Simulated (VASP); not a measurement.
Wanted: the native input for a VASP 6.6.1 run.

```
Task                   : single point
Functional             : PBE
Potentials or basis    : VASP PAW PBE potentials, release 64 (Al, O)
Cutoff                 : 520 eV
k mesh                 : 5 × 4 × 1
Occupations            : gaussian, width 0.1 eV
Spin                   : no spin polarisation
Dipole correction      : yes
Further INCAR settings : LREAL = Auto; ALGO = Fast; EDIFF = 1e-07; NBANDS = 41
```

The structure of Al16O lies in POSCAR:

```
Al16O
1.0
    5.7135165838      0.0000000000      0.0000000000
    0.0000000000      8.0801326417      0.0000000000
    0.0000000000      0.0000000000     19.7432787023
Al O
16 1
Direct
    0.2500000000      0.2500000000      0.2026005944
    0.2500000000      0.7500000000      0.2026005944
    0.7500000000      0.2500000000      0.2026005944
    0.7500000000      0.7500000000      0.2026005944
    0.0000000000      0.0000000000      0.2749482104
    0.0000000000      0.5000000000      0.2749482104
    0.5000000000      0.0000000000      0.2749482104
    0.5000000000      0.5000000000      0.2749482104
    0.2500000000      0.2500000000      0.3495466405
    0.2500000000      0.7500000000      0.3495466405
    0.7500000000      0.2500000000      0.3495466405
    0.7500000000      0.7500000000      0.3495466405
    0.0000000000      0.0000000000      0.4175232912
    0.0000000000      0.5000000000      0.4175232912
    0.5000000000      0.0000000000      0.4175232912
    0.5000000000      0.5000000000      0.4175232912
    0.2500000000      0.2000000000      0.4375560698
```

These files were run (other wordings do the same):

INCAR

```
SYSTEM = Al16O
PREC     = Accurate       ! precision mode
ENCUT    = 520            ! plane-wave cutoff, eV
EDIFF    = 1E-7           ! SCF threshold, eV
ISMEAR   = 0              ! smearing method
SIGMA    = 0.1            ! smearing width, eV
LREAL    = Auto         
LASPH    = .True.         ! aspherical terms in the spheres
NELM     = 60             ! most SCF steps
ALGO     = Fast           ! electronic algorithm
ISIF     = 2              ! what is computed and relaxed
LWAVE    = .False.        ! write WAVECAR
LCHARG   = .False.        ! write CHGCAR
LDIPOL   = .True.       
IDIPOL   = 3            
DIPOL    = 0.5 0.5 0.319
GGA      = PE             ! functional
NBANDS   = 41             ! bands
```

KPOINTS

```
Automatic mesh
0
Gamma
  5 4 1
  0 0 0
```

Potentials or basis: VASP PAW PBE potentials, release 64 (Al, O).

Run with:

```console
$ cat potpaw_PBE.64/Al/POTCAR potpaw_PBE.64/O/POTCAR > POTCAR
$ mpirun -np 1 vasp_std > vasp.out
```

Results of the run:

```yaml
Largest_force: 2.061 eV/Å
Band_gap_on_the_k_mesh: zero (bands 27 and 28 overlap by 0.54 eV)
```

Run time: 9.1 min on 1 thread of Oxide Virtual Turin-like Processor, on a shared host, peak memory 0.8 GiB.
